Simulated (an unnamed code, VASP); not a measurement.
GaAs: VASP beside the unnamed code

File POSCAR:

```
GaAs
1.0
    0.0407578471      2.8313466659      2.8313466659
    2.8313466659      0.0407578471      2.8313466659
    2.8313466659      2.8313466659      0.0407578471
Ga As
1 1
Direct
    0.0009752656      0.0009752656      0.0009752656
    0.2490247344      0.2490247344      0.2490247344
```

INCAR.step1

```
PREC = Accurate ; ENCUT = 520
ISMEAR = 0 ; SIGMA = 0.01
LREAL = False ; LASPH = True
NELM = 100 ; NBANDS = 16
GGA = PE ; ALGO = Normal
EDIFF = 1E-4 ; LWAVE = True
LCHARG = False
```

INCAR.step2

```
PREC = Accurate ; ENCUT = 520
EDIFF = 1E-7 ; ISMEAR = 0
SIGMA = 0.01 ; LREAL = False
LASPH = True ; NELM = 100
ALGO = Normal ; ISIF = 2
LWAVE = False ; LCHARG = False
METAGGA = R2SCAN ; LMIXTAU = True
NBANDS = 16 ; ISTART = 1
```

File KPOINTS:

```
Automatic mesh
0
Gamma
  8 8 8
```

Input for the unnamed code:

```yaml
crystal:
  lattice:
    - [0.0407578471, 2.8313466659, 2.8313466659]
    - [2.8313466659, 0.0407578471, 2.8313466659]
    - [2.8313466659, 2.8313466659, 0.0407578471]
  atoms:
    - { symbol: Ga, position: [0.0009752656, 0.0009752656, 0.0009752656] }
    - { symbol: As, position: [0.2490247344, 0.2490247344, 0.2490247344] }
kpoints:
  mp_grid: { grid: [8, 8, 8] }
  band_path:
    path:
      - [0.0, 0.0, 0.0]
      - [-0.5, -0.5, 0.0]
      - [-0.375, -0.375, 0.25]
      - [-0.375, 0.0, 0.375]
      - [0.0, 0.0, 0.5]
      - [-0.5, -0.25, 0.25]
    npoints: 1
hamiltonian:
  xc: r2scan
scf:
  occupations: { method: fixed }
  n_extra_bands: 4
output:
  forces: true
  stress: true
  eigenvalues: true
```

Change from the starting cell: epitaxial_111 strain -1.5%.

Alike in both runs: task single point; functional r2SCAN; k mesh 8 × 8 × 8; no spin polarisation.

|  | VASP | unnamed code |
| --- | --- | --- |
| version | VASP 6.6.1 | unnamed code |
| potentials or method | VASP PAW PBE potentials, release 64 (Ga_d, As) | plane waves, PAW |
| plane-wave cutoff (eV) | 520 | 500 |
| occupations | gaussian, width 0.01 eV | fixed |
| valence electrons in the cell | 18 | 28 |

```csv
,VASP,unnamed code,unnamed code less VASP
gap on the k mesh at the Fermi level (eV),1.05,1.07,+0.020
pressure (GPa),1.9,1.8,-0.11
"traceless stress, the component that is largest in VASP (GPa)",-0.93,-0.92,+0.009
```

VASP's potentials were made for PBE, not for r2SCAN. VASP's potentials hold 18 valence electrons a cell and the unnamed code's 28, so a difference there can come from the potentials and not from the codes.
